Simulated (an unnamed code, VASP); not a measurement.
# Two plane-wave programs on La

```
La
1.0
    -2.09403    2.09403    2.09403
     2.09403   -2.09403    2.09403
     2.09403    2.09403   -2.09403
La
1
Direct
  0.00000 0.00000 0.00000
```

Alike in both runs: task single point; functional RPBE; k mesh 12 × 12 × 12; occupations fermi-dirac, width 0.1 eV; no spin polarisation.

```csv
,VASP,unnamed code
version,VASP 6.6.1,unnamed code
potentials or method,"VASP PAW PBE potentials, release 64 (La)","plane waves (420 eV) with PAW, scalar-relativistic"
plane-wave cutoff (eV),520,420
valence electrons in the cell,11,11
```

```csv
,VASP,unnamed code,unnamed code less VASP
pressure (GPa),2.3,2.3,-0.04
```

VASP's potentials were made for PBE, not for RPBE. With one functional, cell and mesh, what is left measures potentials, basis and numerics.

Neither program's run includes spin-orbit coupling.

Cost of the runs:

- unnamed code: 0.98 s of wall time on 2 threads of an Arm Neoverse V1.

Each time is that of a single run on a host shared with other jobs, which can slow it. A run may also have computed things that aren't shown. The unnamed code was a development build.
